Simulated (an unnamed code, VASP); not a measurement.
SiGeTe2S2: VASP beside the unnamed code

Contents of INCAR:

```
SYSTEM = SiGeTe2S2
ALGO = Normal ; EDIFF = 1E-6
EDIFFG = -0.04 ; ENCUT = 600
GGA = PE ; IBRION = 2
ISIF = 3 ; ISMEAR = 0
LASPH = .TRUE. ; LCHARG = .FALSE.
LREAL = .FALSE. ; LWAVE = .FALSE.
NELM = 100 ; NSW = 90
PREC = Accurate ; SIGMA = 0.1
```

Contents of KPOINTS:

```
k-points
0
G
  4 4 4
  0 0 0
```

File POSCAR:

```
SiGeTe2S2
1.0
   -3.0228218600      3.0228218600      4.6233092700
    3.0228218600     -3.0228218600      4.6233092700
    3.0228218600      3.0228218600     -4.6233092700
Si Ge Te S
1 1 2 2
Direct
    0.5000000000      0.5000000000      0.0000000000
    0.0000000000      0.0000000000      0.0000000000
    0.7036286000      0.7036286000      0.0000000000
    0.2963714000      0.2963714000      0.0000000000
    0.5000000000      0.0000000000      0.5000000000
    0.0000000000      0.5000000000      0.5000000000
```

Input for the unnamed code:

```yaml
crystal:
  lattice:
    - [-3.02282186, 3.02282186, 4.62330927]
    - [3.02282186, -3.02282186, 4.62330927]
    - [3.02282186, 3.02282186, -4.62330927]
  atoms:
    - { symbol: Si, position: [0.5, 0.5, 0.0] }
    - { symbol: Ge, position: [0.0, 0.0, 0.0] }
    - { symbol: Te, position: [0.7036286, 0.7036286, 0.0] }
    - { symbol: Te, position: [0.2963714, 0.2963714, 0.0] }
    - { symbol: S, position: [0.5, 0.0, 0.5] }
    - { symbol: S, position: [0.0, 0.5, 0.5] }
basis:
  ecutwfc: 420
kpoints:
  mp_grid: { grid: [4, 4, 4] }
hamiltonian:
  xc: pbe
scf:
  occupations: { method: gaussian, width: 0.1 }
  lower_state_search: "off"
output:
  forces: true
  stress: true
  eigenvalues: true
relax:
  adjacent_minimum: "off"
  f_tol: 0.04
  max_steps: 70
  cell: { stress_tol: 0.4 }
```

Alike in both runs: task relaxation of cell and atoms; functional PBE; k mesh 4 × 4 × 4; occupations gaussian, width 0.1 eV; no spin polarisation.

```csv
,VASP,unnamed code
version,VASP 6.6.1,unnamed code
potentials or method,"VASP PAW PBE potentials, release 64 (Si, Ge_d, Te, S), cutoff 600 eV","scalar-relativistic, plane waves, PAW"
valence electrons in the cell,42,62
```

VASP gave:

```
gap on the k mesh at the Fermi level, each at its own relaxed structure (eV) : none
relaxed volume (Å³/atom)                                                     : 22.99
relaxed cell length with the largest relative difference (Å)                 : 6.696
```

**Question.** What did the unnamed code give for the same quantities?

**Answer.** gap on the k mesh at the Fermi level, each at its own relaxed structure (eV): none; relaxed volume (Å³/atom): 23.02; relaxed cell length with the largest relative difference (Å): 6.697.

A gap of «none» marks a metal or a gap that the smearing closes. VASP's potentials hold 42 valence electrons a cell and the unnamed code's 62, so a difference there can come from the potentials and not from the codes.

The k mesh is coarse, so the values compare programs but aren't converged. Spin-orbit coupling is off throughout. Noted on VASP's run: the volume moved by over 15 %.

Cost of the runs:

- unnamed code: 79 s of wall time on 1 thread of an Arm Neoverse V1, started by `dft run input.yaml --threads 1 --pin off --max-ram 2560MiB --backend cpu --events-out ev --progress --plain --runs-dir out`.

Each time is that of a single run on a shared host, so it is rough. The unnamed code's time covers its whole relaxation, of 13 steps. The unnamed code was a development build. These times show the scale of the cost.
